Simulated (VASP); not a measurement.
# Ge30Bi (a cell with a defect) in VASP: single point with PBE

Aim: the single point of Ge30Bi (a cell with a defect) with PBE.

Program: VASP 6.6.1. These are calculated values, not measurements. Logs are shortened: lines on timing, memory, paths and dates and some standing lists are left out, and cuts for length are marked.

## (1) The cell of the first run

The cell holds a defect, 31 atoms: a = 9.824 Å, b = 9.824 Å, c = 9.824 Å, α = 109.47°, β = 109.47°, γ = 109.47°.

## (2) Single point, PBE, collinear spin

INCAR reads:

```
SYSTEM = Ge30Bi
ALGO = Normal
EDIFF = 1E-6
ENCUT = 410
GGA = PE
GGA_COMPAT = .False.
ISIF = 2
ISMEAR = -1
ISPIN = 2
LASPH = .True.
LCHARG = .False.
LORBIT = 11
LREAL = Auto
LWAVE = .False.
MAGMOM = 0 0.01 0.01 0.02 0.01 0 0.02 -0.03 0 0.01 0.12 0.01 0.01 -0.01 0.12 0.01 0.01 0.02 0.01 0 -0.01 0.02 0.03 0 0.01 0.02 0.01 -0.01 0.02 0.03 0.01
NBANDS = 242
NELM = 200
NUPDOWN = 1.0
PREC = Accurate
SIGMA = 0.01
```

KPOINTS reads:

```
Automatic mesh
0
Gamma
  1 1 1
  0.25 0.25 0.25
```

POSCAR reads:

```
Ge30Bi
1.0
   -5.6721686400      5.6721686400      5.6721686400
    5.6721686400     -5.6721686400      5.6721686400
    5.6721686400      5.6721686400     -5.6721686400
Ge Bi
30 1
Direct
   -0.0034382700     -0.0024904894     -0.0026723435
   -0.0000752062      0.2476655508      0.7496134927
   -0.0033952436      0.4999503844      0.5010814649
   -0.0039132426      0.7479844954      0.2490869517
    0.2463273453     -0.0036790213      0.7494380021
    0.2507744403      0.2481328343      0.5007664647
    0.2483170120      0.7479793818     -0.0031456556
    0.5027232926     -0.0059014776      0.5034950929
    0.5000037676      0.2481327046      0.2515498449
    0.5003155830      0.4999515471     -0.0026358758
    0.4992092684      0.7522302100      0.7300163851
    0.7486703579     -0.0036876442      0.2470793440
    0.7488479675      0.2476699958      0.0007021293
    0.7466593385      0.4986957268      0.7474184124
    0.7292655264      0.7522286481      0.4999773540
   -0.0074343451     -0.0061890018      0.7446465855
   -0.0021502734      0.2476247933      0.4980373456
   -0.0062247357      0.4989098729      0.2509926101
   -0.0021811044      0.7475008836     -0.0014092685
    0.2493206718     -0.0060994949      0.5004641872
    0.2476980069      0.2411647403      0.2484653149
    0.2502212572      0.4988962535     -0.0054678169
    0.2518554340      0.7486829697      0.7474314764
    0.4997068921     -0.0061011632      0.2500938825
    0.4972710401      0.2476334780     -0.0013742266
    0.4990952057      0.5034210805      0.7465679257
    0.7438761624     -0.0061936645     -0.0066811711
    0.7497598155      0.2476844412      0.7505300992
    0.7458131817      0.5034183917      0.4998567359
    0.7466672055      0.7486801929      0.2526157285
    0.3105994109      0.5606172661      0.3113628654
```

Potentials or basis: VASP PAW PBE potentials, release 64 (Ge_d, Bi_d).

Started as:

```sh
$ cat potpaw_PBE.64/Ge_d/POTCAR potpaw_PBE.64/Bi_d/POTCAR > POTCAR
$ mpirun -np 1 vasp_std > vasp.out
```

OUTCAR:

```text
SYSTEM = Ge30Bi
   EDIFF = 1E-6
   ENCUT = 410
   GGA = PE
   ISIF = 2
   ISMEAR = -1
   ISPIN = 2
   LASPH = .True.
   LORBIT = 11
   LREAL = Auto
   NELM = 200
   NUPDOWN = 1.0
   PREC = Accurate

 ion  position               nearest neighbor table
   1  0.997  0.998  0.997-  21 2.44  27 2.46  16 2.46  19 2.46
   2  1.000  0.248  0.750-  22 2.45  16 2.45  28 2.46  17 2.46
   3  0.997  0.500  0.501-  18 2.44  23 2.46  29 2.47  17 2.47
   4  0.996  0.748  0.249-  18 2.45  20 2.46  30 2.46  19 2.47
   5  0.246  0.996  0.749-  23 2.45  20 2.45  25 2.46  16 2.47
   6  0.251  0.248  0.501-  21 2.45  26 2.46  17 2.47  20 2.49
   7  0.248  0.748  0.997-  22 2.45  24 2.46  23 2.46  19 2.47
   8  0.503  0.994  0.503-  28 2.45  20 2.48  24 2.48
   9  0.500  0.248  0.252-  21 2.45  29 2.46  25 2.47  24 2.49
  10  0.500  0.500  0.997-  22 2.44  30 2.46  26 2.47  25 2.47
  11  0.499  0.752  0.730-  27 2.46  23 2.48  26 2.50  31 3.37
  12  0.749  0.996  0.247-  30 2.45  24 2.45  17 2.46  27 2.47
  13  0.749  0.248  0.001-  18 2.45  27 2.45  28 2.46  25 2.46
  14  0.747  0.499  0.747-  29 2.45  26 2.45  19 2.46  28 2.49
[... 14 lines left out ...]
  29  0.746  0.503  0.500-  14 2.45   9 2.46   3 2.47  15 2.50
  30  0.747  0.749  0.253-  12 2.45  10 2.46   4 2.46  15 2.48
  31  0.311  0.561  0.311-  18 2.77  22 2.77  21 2.79  11 3.37  15 3.37

  LATTYP: Found a body centered cubic cell.
 ALAT       =    11.3443372800

  Lattice vectors:

 A1 = (  -5.6721686400,   5.6721686400,   5.6721686400)
 A2 = (   5.6721686400,  -5.6721686400,   5.6721686400)
 A3 = (   5.6721686400,   5.6721686400,  -5.6721686400)

Analysis of symmetry for initial positions (statically):
=====================================================================
 Subroutine PRICEL returns:
 Original cell was already a primitive cell.

 Routine SETGRP: Setting up the symmetry group for a
 body centered cubic supercell.

 Subroutine GETGRP returns: Found  1 space group operations
 (whereof  1 operations were pure point group operations)
 out of a pool of 48 trial point group operations.

The static configuration has the point symmetry C_1 .

Analysis of symmetry for dynamics (positions and initial velocities):
=====================================================================
 Subroutine PRICEL returns:
 Original cell was already a primitive cell.

 Routine SETGRP: Setting up the symmetry group for a
 body centered cubic supercell.

 Subroutine GETGRP returns: Found  1 space group operations
 (whereof  1 operations were pure point group operations)
 out of a pool of 48 trial point group operations.

The dynamic configuration has the point symmetry C_1 .

Analysis of structural, dynamic, and magnetic symmetry:
=====================================================================
 Subroutine PRICEL returns:
 Original cell was already a primitive cell.

 Routine SETGRP: Setting up the symmetry group for a
 body centered cubic supercell.

 Subroutine GETGRP returns: Found  1 space group operations
 (whereof  1 operations were pure point group operations)
 out of a pool of 48 trial point group operations.

The overall configuration has the point symmetry C_1 .

 Subroutine INISYM returns: Found  1 space group operations
 (whereof  1 operations are pure point group operations),
 and found     1 'primitive' translations

----------------------------------------------------------------------------------------

                                     Primitive cell

  volume of cell :     729.9740

  direct lattice vectors                    reciprocal lattice vectors
    -5.672168640  5.672168640  5.672168640     0.000000000  0.088149706  0.088149706
     5.672168640 -5.672168640  5.672168640     0.088149706  0.000000000  0.088149706
     5.672168640  5.672168640 -5.672168640     0.088149706  0.088149706  0.000000000

  length of vectors
     9.824484274  9.824484274  9.824484274     0.124662510  0.124662510  0.124662510

  position of ions in fractional coordinates (direct lattice)
     0.996561730  0.997509511  0.997327656
     0.999924794  0.247665551  0.749613493
     0.996604756  0.499950384  0.501081465
     0.996086757  0.747984495  0.249086952
     0.246327345  0.996320979  0.749438002
     0.250774440  0.248132834  0.500766465
[... 23 lines left out ...]
     0.746667206  0.748680193  0.252615728
     0.310599411  0.560617266  0.311362865

  ion indices of the primitive-cell ions
   primitive index   ion index
                 1           1
                 2           2
                 3           3
                 4           4
                 5           5
                 6           6
[... 23 lines left out ...]
                30          30
                31          31

----------------------------------------------------------------------------------------

 KPOINTS: Automatic mesh

Automatic generation of k-mesh.
 Grid dimensions read from file:
 generate k-points for:    1    1    1

 Generating k-lattice:

  Cartesian coordinates                     Fractional coordinates (reciprocal lattice)
     0.000000000  0.088149706  0.088149706     1.000000000  0.000000000  0.000000000
     0.088149706  0.000000000  0.088149706     0.000000000  1.000000000  0.000000000
     0.088149706  0.088149706  0.000000000     0.000000000  0.000000000  1.000000000

  Length of vectors
     0.124662510  0.124662510  0.124662510

  Shift w.r.t. Gamma in fractional coordinates (k-lattice)
     0.250000000  0.250000000  0.250000000

 Subroutine IBZKPT returns following result:
 ===========================================

 Found      1 irreducible k-points:

 Following reciprocal coordinates:
            Coordinates               Weight
  0.250000  0.250000  0.250000      2.000000
   k-points           NKPTS =      1   k-points in BZ     NKDIM =      1   number of bands    NBANDS=    242
   number of dos      NEDOS =    301   number of ions     NIONS =     31
   total plane-waves  NPLWV = 343000
   dimension x,y,z NGX =    70 NGY =   70 NGZ =   70
   dimension x,y,z NGXF=   140 NGYF=  140 NGZF=  140
   ions per type =              30   1
   NGX,Y,Z   is equivalent  to a cutoff of  11.85, 11.85, 11.85 a.u.
   NGXF,Y,Z  is equivalent  to a cutoff of  23.69, 23.69, 23.69 a.u.
 SYSTEM =  Ge30Bi
   PREC   = accura    normal or accurate (medium, high low for compatibility)
   ISTART =      0    job   : 0-new  1-cont  2-samecut
   ICHARG =      2    charge: 1-file 2-atom 10-const
   ISPIN  =      2    spin polarized calculation?
   LNONCOLLINEAR =      F non collinear calculations
   LSORBIT =      F    spin-orbit coupling
   LASPH  =      T    aspherical Exc in radial PAW
   ENCUT  =  410.0 eV  30.13 Ry    5.49 a.u.  16.22 16.22 16.22*2*pi/ulx,y,z
   NELM   =    200;   NELMIN=  2; NELMDL= -5     # of ELM steps
   EDIFF  = 0.1E-05   stopping-criterion for ELM
   LREAL  =      T    real-space projection
   EDIFFG = 0.1E-04   stopping-criterion for IOM
   NSW    =      0    number of steps for IOM
   IBRION =     -1    ionic relax: 0-MD 1-quasi-New 2-CG
   NFREE  =      0    steps in history (QN), initial steepest desc. (CG)
   ISIF   =      2    stress and relaxation
   ISYM   =      2    0-nonsym 1-usesym 2-fastsym
   POTIM  = 0.5000    time-step for ionic-motion
   TEBEG  =    0.0;   TEEND  =   0.0 temperature during run
   PSTRESS=    0.0 pullay stress
   NELECT =     435.0000    total number of electrons
   NUPDOWN=       1.0000    fix difference up-down
   EMIN   =  10.00;   EMAX   =-10.00  energy-range for DOS
   EFERMI =   0.00;   METHOD = LEGACY
   ISMEAR =    -1;   SIGMA  =   0.01  broadening in eV -4-tet -1-fermi 0-gaus
   EFERMI_NEDOS =   21; number of points for ismear=-14 and -15
   IALGO  =     38    algorithm
   IMIX   =      4    mixing-type and parameters
     AMIX     =   0.40;   BMIX     =  1.00
     AMIX_MAG =   1.60;   BMIX_MAG =  1.00
  volume/ion in A,a.u.               =      23.55       158.91
  Fermi-wavevector in a.u.,A,eV,Ry     =   1.377639  2.603360 25.822353  1.897889
  Thomas-Fermi vector in A             =   2.502774
   LORBIT       =     11    0 simple, 1 ext, 2 COOP (PROOUT), +10 PAW based schemes
   GGA     = PE    functional components
   LHFCALC =     F    Hartree Fock is set to
   AEXX    =    0.0000 exact exchange contribution
   IVDW    =     0    specifies the selected vdW correction
   LEPSILON=     F    determine dielectric tensor
   LRPA    =     F    only Hartree local field effects (RPA)
 spin polarized calculation
  energy-cutoff  :      410.00
  volume of cell :      729.97
 maximum number of plane-waves:     13868
 NGX is ok and might be reduce to    64
   NGX = 33   NGY = 33   NGZ = 33

 number of electron     435.0000116 magnetization       1.0000172

 Free energy of the ion-electron system (eV)
  ---------------------------------------------------
  ext. energy  EPLUGINS =         0.00000000
  ---------------------------------------------------
  free energy    TOTEN  =      -133.63461007 eV

  energy without entropy =     -133.63426251  energy(sigma->0) =     -133.63443629

 E-fermi :   4.7658     XC(G=0):  -9.7971

 val. band max:        4.7900809832   @ k =   0.2500   0.2500   0.2500
 cond. band min:       4.9099929111   @ k =   0.2500   0.2500   0.2500
 fundamental gap:      0.1199119278
 Fermi energy:         4.8500369472

 spin component 1

 k-point     1 :       0.2500    0.2500    0.2500
  band No.  band energies     occupation
      1     -20.0962      1.00000
      2     -20.0810      1.00000
      3     -20.0791      1.00000
      4     -20.0251      1.00000
      5     -20.0186      1.00000
      6     -19.9886      1.00000
[... 221 lines left out ...]
    228       6.3236      0.00000
    229       6.3252      0.00000
 Fermi energy:         4.7657981785

 spin component 2

 k-point     1 :       0.2500    0.2500    0.2500
  band No.  band energies     occupation
      1     -20.1004      1.00000
      2     -20.0918      1.00000
      3     -20.0872      1.00000
      4     -20.0273      1.00000
      5     -20.0211      1.00000
      6     -19.9890      1.00000
[... 221 lines left out ...]
    228       6.3446      0.00000
    229       6.3458      0.00000
 [bands above 229 left out]

------------------------ aborting loop because EDIFF is reached ----------------------------------------

  FORCE on cell =-STRESS in cart. coord.  units (eV):
  Direction    XX          YY          ZZ          XY          YZ          ZX
  --------------------------------------------------------------------------------------
  -------------------------------------------------------------------------------------
  Total       11.9727670     10.2204194     11.9690635      2.0057795      2.0085537     -0.7479442
  in kB       26.2783274     22.4322019     26.2701988      4.4023684      4.4084573     -1.6416190
  external PRESSURE =      24.9935761 kB  Pullay stress =       0.0000000 kB

 VOLUME and BASIS-vectors are now :
 -----------------------------------------------------------------------------
  energy-cutoff  :      410.00
  volume of cell :      729.97
      direct lattice vectors                 reciprocal lattice vectors
    -5.672168640  5.672168640  5.672168640     0.000000000  0.088149706  0.088149706
     5.672168640 -5.672168640  5.672168640     0.088149706  0.000000000  0.088149706
     5.672168640  5.672168640 -5.672168640     0.088149706  0.088149706  0.000000000

 POSITION                                       TOTAL-FORCE (eV/Angst)
 -----------------------------------------------------------------------------------
      5.66239      5.65163      5.65370         0.000634      0.002734      0.001222
     -0.01501      8.51888      2.82461         0.000099     -0.000585      0.001422
      0.02511      5.65933      5.64649        -0.000610     -0.001294      0.001395
      0.00559      2.82014      8.47980        -0.002345      0.001715      0.000135
      8.50503     -0.00315      2.79757        -0.001081      0.000433     -0.000230
      2.82545      2.85542     -0.01055        -0.000685     -0.002850      0.001837
[... 23 lines left out ...]
      1.44430      1.42146      7.04898         0.000170     -0.001821      0.000661
      3.18425      0.34796      3.17559        -0.001330     -0.003609     -0.001870
 -----------------------------------------------------------------------------------
    total drift:                                0.004465     -0.000704      0.012020

  FREE ENERGIE OF THE ION-ELECTRON SYSTEM (eV)
  ---------------------------------------------------
  free  energy   TOTEN  =      -133.6346100711 eV

  energy  without entropy=     -133.6342625091  energy(sigma->0) =     -133.63443629

 total charge

# of ion       s       p       d       tot
------------------------------------------
    1        1.113   1.277  10.023  12.413
    2        1.113   1.279  10.022  12.415
    3        1.119   1.263  10.022  12.404
    4        1.118   1.269  10.023  12.409
    5        1.116   1.279  10.022  12.417
    6        1.119   1.256  10.021  12.396
[... 23 lines left out ...]
   30        1.120   1.266  10.021  12.407
   31        1.557   1.373   9.918  12.848
--------------------------------------------------
tot         35.282  38.895 310.495 384.672

 magnetization (x)

# of ion       s       p       d       tot
------------------------------------------
    1       -0.000  -0.003   0.000  -0.003
    2       -0.000   0.006   0.001   0.006
    3        0.002   0.014   0.002   0.018
    4        0.002   0.022   0.001   0.026
    5        0.002   0.014   0.001   0.018
    6       -0.001  -0.001   0.000  -0.002
[... 23 lines left out ...]
   30        0.003   0.032   0.003   0.038
   31        0.000   0.011   0.005   0.017
--------------------------------------------------
tot          0.093   0.479   0.035   0.607
```

Run time: 26 min. Hardware: 1 thread of Intel Xeon 8259CL, shared host; peak memory 0.99 GiB.

What came out:

```yaml
Free_energy: -133.6346 eV
Pressure: 2.5 GPa
Largest_force: 0.007 eV/Å
Net_moment: 1.00 μB per cell
Site_moments: Ge -0.00, +0.01, +0.02, +0.03, -0.03, +0.14, -0.01, +0.00, +0.04 (each value once); Bi +0.02 μB
Valence_electrons_inside_the_program's_atomic_spheres: Ge 12.41, 12.40, 12.42, 12.29, 12.30, 12.39 (each value once); Bi 12.85
```

Forces on the atoms (eV/Å):
```
Ge   0.001  0.003  0.001
Ge   0.000 -0.001  0.001
Ge  -0.001 -0.001  0.001
Ge  -0.002  0.002  0.000
Ge  -0.001  0.000  0.000
Ge  -0.001 -0.003  0.002
Ge   0.001  0.002 -0.002
Ge   0.003 -0.005  0.003
Ge   0.001 -0.003 -0.001
Ge   0.002  0.000 -0.002
Ge   0.000  0.001  0.000
Ge   0.001  0.001 -0.001
Ge   0.001  0.000  0.001
Ge   0.000  0.001  0.000
Ge   0.000  0.002  0.000
Ge  -0.002  0.002  0.001
Ge   0.002  0.000  0.001
Ge   0.000 -0.002 -0.001
Ge   0.001 -0.002  0.002
Ge  -0.001  0.004 -0.002
Ge   0.000  0.001  0.000
Ge  -0.001 -0.002  0.001
Ge   0.002 -0.002 -0.001
Ge  -0.003  0.004 -0.001
Ge  -0.001  0.000  0.002
Ge  -0.002  0.002 -0.001
Ge   0.001  0.001 -0.001
Ge   0.000 -0.001  0.000
Ge  -0.001  0.003 -0.003
Ge   0.000 -0.002  0.001
Bi  -0.001 -0.004 -0.002
```

Stress tensor (GPa, compression positive):
```
 2.63  0.44 -0.16
 0.44  2.24  0.44
-0.16  0.44  2.63
```

Caveat: the k points lie up to 0.78 Å⁻¹ apart; spin-orbit coupling is left out, which moves the levels of the heavy elements; the total moment is fixed, so each spin has its own Fermi level and the state may be an excited one.
